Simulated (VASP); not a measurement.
# SrCl2 (P-3m1) in VASP: vibrations by perturbation theory with PBEsol

Aim: the vibrations by perturbation theory of SrCl2 with PBEsol.

All numbers are computed with VASP 6.6.1; they aren't measurements. Logs are shortened: lines on timing, memory, paths and dates and some standing lists are left out, and cuts for length are marked.

## 1. The cell of the first run

Symmetry: P-3m1, No. 164, trigonal system. Conventional cell: a = 4.380 Å, b = 4.380 Å, c = 6.084 Å, α = 90.00°, β = 90.00°, γ = 120.00°. Sr (site symmetry -3m) has 6 Cl at 2.88 Å within 3.8 Å. Cl (site symmetry 3m) has 3 Sr at 2.88 Å and 3 Cl at 3.74 Å within 3.8 Å.

## 2. Vibrations by perturbation theory, PBEsol

File INCAR:

```
ALGO = Normal
EDIFF = 1E-8
ENCUT = 520
GGA = PS
IBRION = 8
ISIF = 2
ISMEAR = 0
LASPH = True
LCHARG = False
LREAL = False
LWAVE = False
NBANDS = 19
NELM = 100
NSW = 1
PREC = Accurate
SIGMA = 0.05
```

File KPOINTS:

```
k-points
0
Gamma
  6 6 4
```

File POSCAR:

```
SrCl2
1.0
    4.3801774766      0.0000000001      0.0000000000
   -2.1900887384      3.7933449678      0.0000000000
    0.0000000000      0.0000000000      6.0842129366
Sr Cl
1 2
Direct
    0.0000000000      0.0000000000      0.0000000000
    0.3333333333      0.6666666667      0.2269174159
    0.6666666667      0.3333333333      0.7730825841
```

Potentials or basis: VASP PAW PBE potentials, release 64 (Sr_sv, Cl).

The run is started by

```sh
cat potpaw_PBE.64/Sr_sv/POTCAR potpaw_PBE.64/Cl/POTCAR > POTCAR
mpirun -np 1 vasp_std > vasp.out
```

OUTCAR:

```text
EDIFF = 1E-8
   ENCUT = 520
   GGA = PS
   IBRION = 8
   ISIF = 2
   ISMEAR = 0
   LASPH = True
   LREAL = False
   NELM = 100
   NSW = 1
   PREC = Accurate

 ion  position               nearest neighbor table
   1  0.000  0.000  0.000-   2 2.88   3 2.88   3 2.88   2 2.88   3 2.88   2 2.88
   2  0.333  0.667  0.227-   1 2.88   1 2.88   1 2.88
   3  0.667  0.333  0.773-   1 2.88   1 2.88   1 2.88

  LATTYP: Found a hexagonal cell.
 ALAT       =     4.3801774766
 C/A-ratio  =     1.3890334282

  Lattice vectors:

 A1 = (   4.3801774766,   0.0000000001,   0.0000000000)
 A2 = (  -2.1900887384,   3.7933449678,   0.0000000000)
 A3 = (   0.0000000000,   0.0000000000,   6.0842129366)

Analysis of symmetry for initial positions (statically):
=====================================================================
 Subroutine PRICEL returns:
 Original cell was already a primitive cell.

 Routine SETGRP: Setting up the symmetry group for a
 hexagonal supercell.

 Subroutine GETGRP returns: Found 12 space group operations
 (whereof 12 operations were pure point group operations)
 out of a pool of 24 trial point group operations.

The static configuration has the point symmetry D_3d.

Analysis of symmetry for dynamics (positions and initial velocities):
=====================================================================
 Subroutine PRICEL returns:
 Original cell was already a primitive cell.

 Routine SETGRP: Setting up the symmetry group for a
 hexagonal supercell.

 Subroutine GETGRP returns: Found 12 space group operations
 (whereof 12 operations were pure point group operations)
 out of a pool of 24 trial point group operations.

The dynamic configuration has the point symmetry D_3d.

 Subroutine INISYM returns: Found 12 space group operations
 (whereof 12 operations are pure point group operations),
 and found     1 'primitive' translations

----------------------------------------------------------------------------------------

                                     Primitive cell

  volume of cell :     101.0924

  direct lattice vectors                    reciprocal lattice vectors
     4.380177477  0.000000000  0.000000000     0.228301252  0.131809789  0.000000000
    -2.190088738  3.793344968  0.000000000    -0.000000000  0.263619578  0.000000000
     0.000000000  0.000000000  6.084212937     0.000000000  0.000000000  0.164359796

  length of vectors
     4.380177477  4.380177477  6.084212937     0.263619578  0.263619578  0.164359796

  position of ions in fractional coordinates (direct lattice)
     0.000000000  0.000000000  0.000000000
     0.333333333  0.666666667  0.226917416
     0.666666667  0.333333333  0.773082584

  ion indices of the primitive-cell ions
   primitive index   ion index
                 1           1
                 2           2
                 3           3

----------------------------------------------------------------------------------------

 KPOINTS: k-points

Automatic generation of k-mesh.
 Grid dimensions read from file:
 generate k-points for:    6    6    4

 Generating k-lattice:

  Cartesian coordinates                     Fractional coordinates (reciprocal lattice)
     0.038050209  0.021968298  0.000000000     0.166666667  0.000000000  0.000000000
[... 91 lines left out ...]
  energy-cutoff  :      520.00
  volume of cell :      101.09
 maximum number of plane-waves:      2736
 NGX is ok and might be reduce to    36

--------------------------------------- Ionic step        1  -------------------------------------------

 number of electron      24.0000002 magnetization

 Free energy of the ion-electron system (eV)
  ---------------------------------------------------
  ext. energy  EPLUGINS =         0.00000000
  ---------------------------------------------------
  free energy    TOTEN  =       -13.10137658 eV

  energy without entropy =      -13.10137658  energy(sigma->0) =      -13.10137658

 E-fermi :  -1.2668     XC(G=0):  -7.5736

 val. band max:       -1.4778923035   @ k =   0.0000   0.0000   0.0000
 cond. band min:       3.7771906812   @ k =   0.0000   0.0000   0.0000
 fundamental gap:      5.2550829847
 Fermi energy:        -1.2668062177

 k-point     1 :       0.0000    0.0000    0.0000
  band No.  band energies     occupation
      1     -33.8040      2.00000
      2     -16.1461      2.00000
      3     -15.8118      2.00000
      4     -15.8118      2.00000
      5     -14.1809      2.00000
      6     -13.5025      2.00000
[... 517 lines left out ...]
     18       7.4873      0.00000
     19       8.4666      0.00000

------------------------ aborting loop because EDIFF is reached ----------------------------------------

  FORCE on cell =-STRESS in cart. coord.  units (eV):
  Direction    XX          YY          ZZ          XY          YZ          ZX
  --------------------------------------------------------------------------------------
  -------------------------------------------------------------------------------------
  Total        0.0875067      0.0875067      0.0464623     -0.0000000      0.0000000      0.0000000
  in kB        1.3868622      1.3868622      0.7363648     -0.0000000      0.0000000      0.0000000
  external PRESSURE =       1.1700297 kB  Pullay stress =       0.0000000 kB

 VOLUME and BASIS-vectors are now :
 -----------------------------------------------------------------------------
  energy-cutoff  :      520.00
  volume of cell :      101.09
      direct lattice vectors                 reciprocal lattice vectors
     4.380177477  0.000000000  0.000000000     0.228301252  0.131809789  0.000000000
    -2.190088738  3.793344968  0.000000000    -0.000000000  0.263619578  0.000000000
     0.000000000  0.000000000  6.084212937     0.000000000  0.000000000  0.164359796

 POSITION                                       TOTAL-FORCE (eV/Angst)
 -----------------------------------------------------------------------------------
      0.00000      0.00000      0.00000         0.000000      0.000000      0.000000
     -0.00000      2.52890      1.38061         0.000000     -0.000000      0.026552
      2.19009      1.26445      4.70360        -0.000000      0.000000     -0.026552
 -----------------------------------------------------------------------------------
    total drift:                               -0.000000      0.000000      0.000000

  FREE ENERGIE OF THE ION-ELECTRON SYSTEM (eV)
  ---------------------------------------------------
  free  energy   TOTEN  =       -13.1013765790 eV

  energy  without entropy=      -13.1013765790  energy(sigma->0) =      -13.10137658

[... ionic steps 2 to 3 ...]

--------------------------------------- Ionic step        4  -------------------------------------------

------------------------ aborting loop because EDIFF is reached ----------------------------------------
[... 11 lines left out ...]
[... ionic steps 8 to 8 ...]

--------------------------------------- Ionic step        9  -------------------------------------------

 Free energy of the ion-electron system (eV)
  ---------------------------------------------------
  ---------------------------------------------------
  free energy    TOTEN  =        -0.21030647 eV

  energy without entropy =       -0.21030647

------------------------ aborting loop because EDIFF is reached ----------------------------------------

 INTERNAL STRAIN TENSOR  FOR ION    2  DIRECTION 3   (eV/Angst):
 -----------------------------------------------------------------------------
    -4.56890  0.00000  0.00000
     0.00000 -4.56890  0.00000
    -0.00000  0.00000 -4.70256

 INTERNAL STRAIN TENSOR FOR ION    3 for displacements in x,y,z  (eV/Angst):
          X           Y           Z          XY          YZ          ZX
  --------------------------------------------------------------------------------
  x     0.00000    -0.00000    -0.00000    -2.34750    -0.00000     4.32145
  y    -2.34750     2.34750     0.00000    -0.00000     4.52749    -0.00000
  z     4.56890     4.56890     4.70256    -0.00000    -0.00000    -0.00000

 SECOND DERIVATIVES (NOT SYMMETRIZED)
 ------------------------------------
               1X          1Y          1Z          2X          2Y          2Z          3X          3Y          3Z
  1X    -4.162219    0.000000    0.000000    2.081109   -0.000000    0.000000    2.081109   -0.000000    0.000000
  1Y     0.000000   -4.162219    0.000000   -0.000000    2.081109    0.000000   -0.000000    2.081109    0.000000
  1Z     0.000000    0.000000   -4.484906    0.000000    0.000000    2.242453   -0.000000    0.000000    2.242453
  2X     2.084643   -0.000000   -0.000000   -2.683899    0.000000    0.000000    0.599256   -0.000000    0.000000
  2Y    -0.000000    2.084643    0.000000    0.000000   -2.683899    0.000000   -0.000000    0.599256    0.000000
  2Z     0.000000    0.000000    2.242324    0.000000   -0.000000   -2.897944   -0.000000    0.000000    0.655620
  3X     2.084643   -0.000000   -0.000000    0.599256   -0.000000    0.000000   -2.683899    0.000000    0.000000
  3Y    -0.000000    2.084643    0.000000   -0.000000    0.599256    0.000000    0.000000   -2.683899    0.000000
  3Z     0.000000    0.000000    2.242324   -0.000000    0.000000    0.655620    0.000000   -0.000000   -2.897944

 Eigenvectors and eigenvalues of the dynamical matrix
 ----------------------------------------------------

   1 f  =    5.288441 THz    33.228252 2PiTHz  176.403388 cm-1    21.871223 meV
             X         Y         Z           dx          dy          dz
      0.000000  0.000000  0.000000     0.000000    0.000000   -0.668803
     -0.000000  2.528897  1.380614    -0.000000   -0.000000    0.525691
      2.190089  1.264448  4.703599    -0.000000   -0.000000    0.525691
[... 43 lines left out ...]
   9 f/i=    0.002150 THz     0.013507 2PiTHz    0.071704 cm-1     0.008890 meV
             X         Y         Z           dx          dy          dz
      0.000000  0.000000  0.000000     0.220669    0.710241    0.000000
     -0.000000  2.528897  1.380614     0.140248    0.451400    0.000000
      2.190089  1.264448  4.703599     0.140248    0.451400    0.000000

--------------------------------------------------------------------------------------------------------

 ELASTIC MODULI CONTR FROM IONIC RELAXATION (kBar)
 Direction    XX          YY          ZZ          XY          YZ          ZX
 --------------------------------------------------------------------------------
 XX        -239.4045   -132.9974   -191.6480      0.0000    102.6108     -0.0000
 YY        -132.9974   -239.4045   -191.6480      0.0000   -102.6108      0.0000
 ZZ        -191.6480   -191.6480   -197.2543      0.0000      0.0000      0.0000
 XY           0.0000      0.0000      0.0000    -53.2036      0.0000     97.9412
 YZ         102.6108   -102.6108      0.0000      0.0000   -197.8996      0.0000
 ZX          -0.0000      0.0000      0.0000     97.9412      0.0000   -180.2975
 --------------------------------------------------------------------------------
```

Run time: 13 min. Hardware: 1 thread of Oxide Virtual Turin-like, shared host; peak memory 0.53 GiB.

What came out:

| Item | Value |
| --- | --- |
| Highest phonon frequency at Γ, LO-TO splitting left out | 176 cm⁻¹ |

Phonon frequencies in cm⁻¹ (negative: imaginary):
| q point | frequencies |
| --- | --- |
| (0.000, 0.000, 0.000) | 0 0 0 159 159 165 170 170 176 |

Caveat: the PAW data sets were made with another functional, which shifts forces and pressure a little.
